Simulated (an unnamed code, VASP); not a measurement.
## One calculation of ZrH2Br, two programs

```
CELL_PARAMETERS angstrom
3.34162 0.00000 0.00000
-1.67081 2.89393 0.00000
0.00000 0.00000 11.81058
ATOMIC_POSITIONS crystal
Zr 0.66667 0.33333 0.74036
Zr 0.33333 0.66667 0.24036
H 0.66667 0.33333 0.38314
H 0.00000 0.00000 0.61785
H 0.00000 0.00000 0.11785
H 0.33333 0.66667 0.88314
Br 0.66667 0.33333 0.99971
Br 0.33333 0.66667 0.49971
```

Change from the starting cell: species swapped into the LiTiO2 type (P6_3mc, No. 186).

Alike in both runs: task relaxation of cell and atoms; functional PBE; k mesh 6 × 6 × 2; occupations gaussian, width 0.1 eV; no spin polarisation.

|  | VASP | unnamed code |
| --- | --- | --- |
| version | VASP 6.6.1 | unnamed code |
| potentials or method | VASP PAW PBE potentials, release 64 (Zr_sv, H, Br) | scalar-relativistic, plane waves, PAW |
| plane-wave cutoff (eV) | 600 | 420 |
| valence electrons in the cell | 42 | 42 |

The unnamed code gave:

| Property | Result |
| --- | --- |
| gap on the k mesh at the Fermi level, each at its own relaxed structure (eV) | none |
| relaxed volume (Å³/atom) | 13.21 |
| relaxed length of the cell vector where the two differ most in proportion (Å) | 9.863 |

Task: What did VASP give for the same quantities?

Result: gap on the k mesh at the Fermi level, each at its own relaxed structure (eV): none; relaxed volume (Å³/atom): 13.22; relaxed length of the cell vector where the two differ most in proportion (Å): 9.876.

A gap of «none» marks a metal or a gap that the smearing closes.

The k mesh is coarse, so the values compare programs but aren't converged.

Cost of the runs:

|  | VASP | unnamed code |
| --- | --- | --- |
| wall time | not given | 23 s |
| run on | 1 core | 1 thread |
| processor | Intel Xeon Platinum 8488C (Sapphire Rapids) | Intel Xeon 6975P-C (Granite Rapids) |
| launch command | `mpirun -np 1 vasp_std > vasp.out` | `dft run input.yaml --threads 1 --pin off --max-ram 2560MiB --backend cpu --events-out ev --progress --plain --runs-dir out` |

Each time is that of a single run on a host shared with other jobs, which can slow it. The unnamed code's time covers its whole relaxation, of 10 steps. The unnamed code was a development build.
